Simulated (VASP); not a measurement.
Wanted: the native input for a VASP 6.6.1 run.

- Task: single point
- Functional: PBE
- Potentials or basis: VASP PAW PBE potentials, release 64 (Fe)
- Cutoff: 520 eV
- k mesh: 26 × 26 × 26
- Occupations: fermi-dirac, width 0.1 eV
- Spin: no spin polarisation
- Dipole correction: no
- Further INCAR settings: ALGO = Normal; EDIFF = 1e-06; NBANDS = 10

The structure of Fe lies in POSCAR:

```
Fe
1.0
    0.0000000000      1.7482410920      1.7482410920
    1.7482410920      0.0000000000      1.7482410920
    1.7482410920      1.7482410920      0.0000000000
Fe
1
Direct
    0.0000000000      0.0000000000      0.0000000000
```

This cell differs from its parent crystal: volume scaled by 1.04.

These files were run (other wordings do the same):

INCAR

```
SYSTEM = Fe
  PREC = Accurate
  ENCUT = 520
  EDIFF = 1E-6
  ISMEAR = -1
  SIGMA = 0.1
  LREAL = .False.
  LASPH = .True.
  NELM = 100
  ALGO = Normal
  ISIF = 2
  LWAVE = .False.
  LCHARG = .False.
  GGA = PE
  NBANDS = 10
```

KPOINTS

```
Automatic mesh
0
Gamma
  26 26 26
  0 0 0
```

Potentials or basis: VASP PAW PBE potentials, release 64 (Fe).

Run with:

```sh
$ cat potpaw_PBE.64/Fe/POTCAR > POTCAR
$ mpirun -np 1 vasp_std > vasp.out
```

Results of the run:

The pressure is -10.5 GPa. The band gap on the k mesh is zero (band 4 reaches 7.52 eV, above the bottom of band 5 at 5.54 eV).

Caveat: the run has no spin polarisation.

Run time: 32 s on 1 thread of Intel(R) Xeon(R) Platinum 8259CL CPU @ 2.50GHz (Skylake/Cascade Lake), on a shared host, peak memory 0.17 GiB.
